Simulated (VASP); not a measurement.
Pd3I, 4 atoms in the cell. It takes space group I4/mmm (No. 139, tetragonal). Conventional cell: a = 4.294 Å, b = 4.294 Å, c = 7.752 Å, α = 90.00°, β = 90.00°, γ = 90.00°. I (site symmetry 4/mmm) has 14 Pd at 2.89 to 3.88 Å within 3.9 Å. Within 3.9 Å of Pd (site symmetry 4/mmm) lie 8 Pd at 2.89 Å and 6 I at 3.04 to 3.88 Å. Pd (site symmetry -4m2) has 4 I at 2.89 Å and 10 Pd at 2.89 to 3.88 Å within 3.9 Å. 

- Program: VASP 6.6.1
- Task: single point
- Functional: PBE
- Potentials or basis: VASP PAW PBE potentials, release 64 (I, Pd)
- Cutoff: 520 eV
- k mesh: 9 × 9 × 9
- Occupations: fermi-dirac, width 0.05 eV
- Spin: no spin polarisation
- Dipole correction: no
- Further INCAR settings: ALGO = Normal; EDIFF = 1e-07; NBANDS = 26

Potentials or basis: VASP PAW PBE potentials, release 64 (I, Pd).

Launch:

```sh
$ cat potpaw_PBE.64/I/POTCAR potpaw_PBE.64/Pd/POTCAR > POTCAR
$ mpirun -np 1 vasp_std > vasp.out
```

Hardware: 1 thread of Intel(R) Xeon(R) Platinum 8559C (Emerald Rapids) (shared host).

Q: How long does it take, and how much memory?

A: It took 2.1 min on 1 thread of Intel(R) Xeon(R) Platinum 8559C (Emerald Rapids), on a shared host, peak memory 0.31 GiB. Counts: scf iterations 14, k points 75.
